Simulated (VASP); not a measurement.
# MgI2 (Cm) in VASP: further runs, part 2 of 3

VASP 6.6.1. Earlier steps stand in the parts before.

**3. Electric field gradients, r2SCAN (shortest bond scaled by 0.94)**

Contents of POSCAR:

```
MgI2
1.0
    4.1400000000      0.0000000000      0.0000000000
   -2.0700000000      3.5853451717      0.0000000000
    0.0000000000      0.0000000000      6.8800000000
Mg I
1 2
Direct
   -0.0200000000     -0.0100000000      0.0075000000
    0.3533333333      0.6766666667      0.2425000000
    0.6666666667      0.3333333333      0.7500000000
```

Contents of INCAR.step1:

```
ALGO = Normal
EDIFF = 1E-4
ENCUT = 520
GGA = PE
ISMEAR = -1
LASPH = T
LCHARG = F
LREAL = F
LWAVE = T
NBANDS = 15
NELM = 100
PREC = Accurate
SIGMA = 0.03
```

Contents of INCAR.step2:

```
ALGO = Normal
EDIFF = 1E-8
ENCUT = 520
ISIF = 2
ISMEAR = -1
ISTART = 1
LASPH = T
LCHARG = F
LEFG = T
LMIXTAU = T
LREAL = F
LWAVE = F
METAGGA = R2SCAN
NBANDS = 15
NELM = 100
PREC = Accurate
SIGMA = 0.03
```

Contents of KPOINTS:

```
k-points
0
Gamma
  7 7 4
```

Potentials or basis: VASP PAW PBE potentials, release 64 (Mg, I).

Command:

```sh
cat potpaw_PBE.64/Mg/POTCAR potpaw_PBE.64/I/POTCAR > POTCAR
cp INCAR.step1 INCAR
mpirun -np 1 vasp_std > vasp.out
cp INCAR.step2 INCAR
mpirun -np 1 vasp_std > vasp.out
```

OUTCAR:

```text
EDIFF = 1E-8
   ENCUT = 520
   ISIF = 2
   ISMEAR = -1
   ISTART = 1
   LASPH = T
   LREAL = F
   METAGGA = R2SCAN
   NELM = 100
   PREC = Accurate

 ion  position               nearest neighbor table
   1  0.980  0.990  0.008-   2 2.77   3 2.95   3 2.95   2 2.95   2 2.95   3 3.03
   2  0.353  0.677  0.242-   1 2.77   1 2.95   1 2.95
   3  0.667  0.333  0.750-   1 2.95   1 2.95   1 3.03

  LATTYP: Found a hexagonal cell.
 ALAT       =     4.1400000000
 C/A-ratio  =     1.6618357488

  Lattice vectors:

 A1 = (   4.1400000000,   0.0000000000,   0.0000000000)
 A2 = (  -2.0700000000,   3.5853451717,   0.0000000000)
 A3 = (   0.0000000000,   0.0000000000,   6.8800000000)

Analysis of symmetry for initial positions (statically):
=====================================================================
 Subroutine PRICEL returns:
 Original cell was already a primitive cell.

 Routine SETGRP: Setting up the symmetry group for a
 hexagonal supercell.

 Subroutine GETGRP returns: Found  2 space group operations
 (whereof  2 operations were pure point group operations)
 out of a pool of 24 trial point group operations.

The static configuration has the point symmetry C_1h.

Analysis of symmetry for dynamics (positions and initial velocities):
=====================================================================
 Subroutine PRICEL returns:
 Original cell was already a primitive cell.

 Routine SETGRP: Setting up the symmetry group for a
 hexagonal supercell.

 Subroutine GETGRP returns: Found  2 space group operations
 (whereof  2 operations were pure point group operations)
 out of a pool of 24 trial point group operations.

The dynamic configuration has the point symmetry C_1h.

 Subroutine INISYM returns: Found  2 space group operations
 (whereof  2 operations are pure point group operations),
 and found     1 'primitive' translations

----------------------------------------------------------------------------------------

                                     Primitive cell

  volume of cell :     102.1221

  direct lattice vectors                    reciprocal lattice vectors
     4.140000000  0.000000000  0.000000000     0.241545894  0.139456587  0.000000000
    -2.070000000  3.585345172  0.000000000     0.000000000  0.278913174  0.000000000
     0.000000000  0.000000000  6.880000000     0.000000000  0.000000000  0.145348837

  length of vectors
     4.140000000  4.140000000  6.880000000     0.278913174  0.278913174  0.145348837

  position of ions in fractional coordinates (direct lattice)
     0.980000000  0.990000000  0.007500000
     0.353333333  0.676666667  0.242500000
     0.666666667  0.333333333  0.750000000

  ion indices of the primitive-cell ions
   primitive index   ion index
                 1           1
                 2           2
                 3           3

----------------------------------------------------------------------------------------

 KPOINTS: k-points

Automatic generation of k-mesh.
 Grid dimensions read from file:
 generate k-points for:    7    7    4

 Generating k-lattice:

[... 85 lines left out ...]
   LORBIT       =      0    0 simple, 1 ext, 2 COOP (PROOUT), +10 PAW based schemes
   METAGGA = R2SCAN    functional components
   LHFCALC =     F    Hartree Fock is set to
   AEXX    =    0.0000 exact exchange contribution
   IVDW    =     0    specifies the selected vdW correction
   LEPSILON=     F    determine dielectric tensor
   LRPA    =     F    only Hartree local field effects (RPA)
 non-spin polarized calculation
  energy-cutoff  :      520.00
  volume of cell :      102.12
 maximum number of plane-waves:      2779
   NGX = 15   NGY = 15   NGZ = 25

 number of electron      16.0000002 magnetization

 Free energy of the ion-electron system (eV)
  ---------------------------------------------------
  ext. energy  EPLUGINS =         0.00000000
  ---------------------------------------------------
  free energy    TOTEN  =       -56.88005830 eV

  energy without entropy =      -56.88005830  energy(sigma->0) =      -56.88005830

 E-fermi :   2.7599     XC(G=0):  -8.6002

 val. band max:        2.1303648560   @ k =   0.0000   0.0000   0.0000
 cond. band min:       6.1709811971   @ k =   0.0000   0.4286   0.2500
 fundamental gap:      4.0406163411
 Fermi energy:         2.7598778847

 k-point     1 :       0.0000    0.0000    0.0000
  band No.  band energies     occupation
      1     -10.4324      2.00000
      2      -9.5962      2.00000
      3      -1.5531      2.00000
      4       1.4687      2.00000
      5       1.5777      2.00000
      6       2.0482      2.00000
      7       2.1289      2.00000
      8       2.1304      2.00000
      9       6.5262      0.00000
     10       7.5492      0.00000
     11       9.3101      0.00000
     12       9.5045      0.00000
     13      10.1139      0.00000
     14      10.8579      0.00000
[... 401 lines left out ...]
      2      -9.4488      2.00000
      3      -0.9137      2.00000
      4      -0.5452      2.00000
      5       0.4451      2.00000
      6       0.9693      2.00000
      7       1.5834      2.00000
      8       1.7748      2.00000
      9       7.0581      0.00000
     10       7.8498      0.00000
     11       9.1177      0.00000
     12       9.3419      0.00000
     13       9.9407      0.00000
     14      11.3949      0.00000
     15      12.3003      0.00000

 [... further k-points ...]

------------------------ aborting loop because EDIFF is reached ----------------------------------------

  FORCE on cell =-STRESS in cart. coord.  units (eV):
  Direction    XX          YY          ZZ          XY          YZ          ZX
  --------------------------------------------------------------------------------------
  -------------------------------------------------------------------------------------
  Total        0.5455356      0.4024808      0.1727143      0.1238891     -0.1956423     -0.3388621
  in kB        8.5588201      6.3144564      2.7096875      1.9436760     -3.0694008     -5.3163526
  external PRESSURE =       5.8609880 kB  Pullay stress =       0.0000000 kB

 VOLUME and BASIS-vectors are now :
 -----------------------------------------------------------------------------
  energy-cutoff  :      520.00
  volume of cell :      102.12
      direct lattice vectors                 reciprocal lattice vectors
     4.140000000  0.000000000  0.000000000     0.241545894  0.139456587  0.000000000
    -2.070000000  3.585345172  0.000000000     0.000000000  0.278913174  0.000000000
     0.000000000  0.000000000  6.880000000     0.000000000  0.000000000  0.145348837

 POSITION                                       TOTAL-FORCE (eV/Angst)
 -----------------------------------------------------------------------------------
      2.00790      3.54949      0.05160         0.278533      0.160811     -0.487694
      0.06210      2.42608      1.66840        -0.258257     -0.149105      0.120572
      2.07000      1.19512      5.16000        -0.020277     -0.011707      0.367122
 -----------------------------------------------------------------------------------
    total drift:                               -0.000472     -0.000273     -0.000579

  FREE ENERGIE OF THE ION-ELECTRON SYSTEM (eV)
  ---------------------------------------------------
  free  energy   TOTEN  =       -56.8800582985 eV

  energy  without entropy=      -56.8800582985  energy(sigma->0) =      -56.88005830

 Electric field gradients (V/A^2)
---------------------------------------------------------------------
 ion       V_xx      V_yy      V_zz      V_xy      V_xz      V_yz
---------------------------------------------------------------------
   1      -0.797     1.056    -0.259    -1.604     2.229     1.287
   2      40.076    16.951   -57.027    20.027    -2.029    -1.171
   3      -4.871     1.728     3.143    -5.715     8.770     5.064
---------------------------------------------------------------------

 Electric field gradients after diagonalization (V/A^2)
 (convention: |V_zz| > |V_xx| > |V_yy|)
----------------------------------------------------------------------
 ion       V_xx      V_yy      V_zz     asymmetry (V_yy - V_xx)/ V_zz
----------------------------------------------------------------------
   1       1.982     1.685    -3.667       0.081
   2      51.689     5.389   -57.077       0.811
   3       9.086     5.028   -14.114       0.288
----------------------------------------------------------------------

           NMR quadrupolar parameters

 Cq : quadrupolar parameter    Cq=e*Q*V_zz/h
 eta: asymmetry parameters     (V_yy - V_xx)/ V_zz
 Q  : nuclear electric quadrupole moment in mb (millibarn)
----------------------------------------------------------------------
 ion       Cq(MHz)       eta       Q (mb)
----------------------------------------------------------------------
   1      -0.009       0.081       1.000
   2      -0.138       0.811       1.000
   3      -0.034       0.288       1.000
----------------------------------------------------------------------
```

OUTCAR.step1:

```text
EDIFF = 1E-4
   ENCUT = 520
   GGA = PE
   ISMEAR = -1
   LASPH = T
[... 656 lines left out ...]
      2.00790      3.54949      0.05160         0.280899      0.162177     -0.479632
      0.06210      2.42608      1.66840        -0.255278     -0.147385      0.170081
      2.07000      1.19512      5.16000        -0.025620     -0.014792      0.309551
 -----------------------------------------------------------------------------------
    total drift:                               -0.000147     -0.000085     -0.000307

  FREE ENERGIE OF THE ION-ELECTRON SYSTEM (eV)
  ---------------------------------------------------
  free  energy   TOTEN  =        -7.6535808809 eV

  energy  without entropy=       -7.6535808809  energy(sigma->0) =       -7.65358088
```

Wall time 6.4 min (1 thread of Intel Xeon Platinum 8488C (Sapphire Rapids), shared host); peak memory 0.29 GiB.

What came out:

```yaml
Free_energy: -56.8801 eV
Pressure: 0.6 GPa
Largest_force: 0.584 eV/Å
Band_gap_on_the_k_mesh: 4.04 eV (least direct gap 4.40 eV)
Largest_electric_field_gradient_by_atom: Mg -3.7; I -57.1, -14.1 V/Å²
```

Forces on the atoms (eV/Å):
```
Mg   0.279  0.161 -0.488
I   -0.258 -0.149  0.121
I   -0.020 -0.012  0.367
```

Electric field gradients, principal values (V/Å²):
```
atom  least  middle  greatest (by size)
1 Mg  1.685   1.982              -3.667
 2 I  5.389  51.689             -57.077
 3 I  5.028   9.086             -14.114
```

Caveat: the cell differs from its parent crystal (shortest bond scaled by 0.94); without QUAD_EFG the Cq values of the log hold for a quadrupole moment of 1 mb, not for the nuclei; the PAW data sets were made with another functional, which shifts forces and pressure a little; spin-orbit coupling is left out, which moves the levels of the heavy elements. A k mesh can miss the band edges.

(Continued in part 3 of 3.)
